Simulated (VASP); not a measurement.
Here is a VASP 6.6.1 calculation.

File POSCAR:

```
V2O5
1.0
    3.5710000000      0.0000000000      0.0000000000
    0.0000000000     11.5440000000      0.0000000000
    0.0000000000      0.0000000000      4.3830000000
V O
4 10
Direct
    0.0000000000      0.3516086059      0.8877088431
    0.0000000000      0.6483913941      0.8877088431
    0.5000000000      0.8516086059      0.1122911569
    0.5000000000      0.1483913941      0.1122911569
    0.0000000000      0.1810712686      0.0056871574
    0.0000000000      0.8189287314      0.0056871574
    0.5000000000      0.6810712686      0.9943128426
    0.5000000000      0.3189287314      0.9943128426
    0.0000000000      0.3550685507      0.5264217337
    0.0000000000      0.6449314493      0.5264217337
    0.5000000000      0.8550685507      0.4735782663
    0.5000000000      0.1449314493      0.4735782663
    0.0000000000      0.5000000000      0.9981724304
    0.5000000000      0.0000000000      0.0018275696
```

Contents of INCAR.step1:

```
SYSTEM = V2O5
PREC = Accurate
ENCUT = 520
ISMEAR = -1
SIGMA = 0.02
LREAL = .FALSE.
LASPH = .TRUE.
NELM = 100
NBANDS = 69
GGA = PE
ALGO = Normal
EDIFF = 1E-4
LWAVE = .TRUE.
LCHARG = .FALSE.
```

Contents of INCAR.step2:

```
SYSTEM = V2O5
PREC = Accurate
ENCUT = 520
EDIFF = 1E-8
ISMEAR = -1
SIGMA = 0.02
LREAL = .FALSE.
LASPH = .TRUE.
NELM = 100
ALGO = Normal
ISIF = 2
LWAVE = .FALSE.
LCHARG = .FALSE.
METAGGA = R2SCAN
LMIXTAU = .TRUE.
LEFG = .TRUE.
NBANDS = 69
ISTART = 1
```

File KPOINTS:

```
regular mesh
0
G
  6 2 5
  0 0 0
```

Potentials or basis: VASP PAW PBE potentials, release 64 (V_sv, O).

Launch:

```sh
$ cat potpaw_PBE.64/V_sv/POTCAR potpaw_PBE.64/O/POTCAR > POTCAR
$ cp INCAR.step1 INCAR
$ mpirun -np 1 vasp_std > vasp.out
$ cp INCAR.step2 INCAR
$ mpirun -np 1 vasp_std > vasp.out
```

Question: What does it give for the largest force?

Answer: 0.356 eV/Å.

Question: What does it give for the pressure?

Answer: -1.5 GPa.

Forces on the atoms (eV/Å):
```
V    0.000 -0.047  0.353
V    0.000  0.047  0.353
V    0.000 -0.047 -0.353
V    0.000  0.047 -0.353
O    0.000  0.093  0.054
O    0.000 -0.093  0.054
O    0.000  0.093 -0.054
O    0.000 -0.093 -0.054
O    0.000 -0.040 -0.179
O    0.000  0.040 -0.179
O    0.000 -0.040  0.179
O    0.000  0.040  0.179
O    0.000  0.000 -0.103
O    0.000  0.000  0.103
```

Caveat: without QUAD_EFG the Cq values of the log hold for a quadrupole moment of 1 mb, not for the nuclei; the PAW data sets were made with another functional, which shifts forces and pressure a little.

The VASP run behind this (14 atoms in its input) took 29 min on one MPI rank of Intel Xeon Platinum 8259CL (Skylake/Cascade Lake). The host was shared with other jobs, which can slow a run.
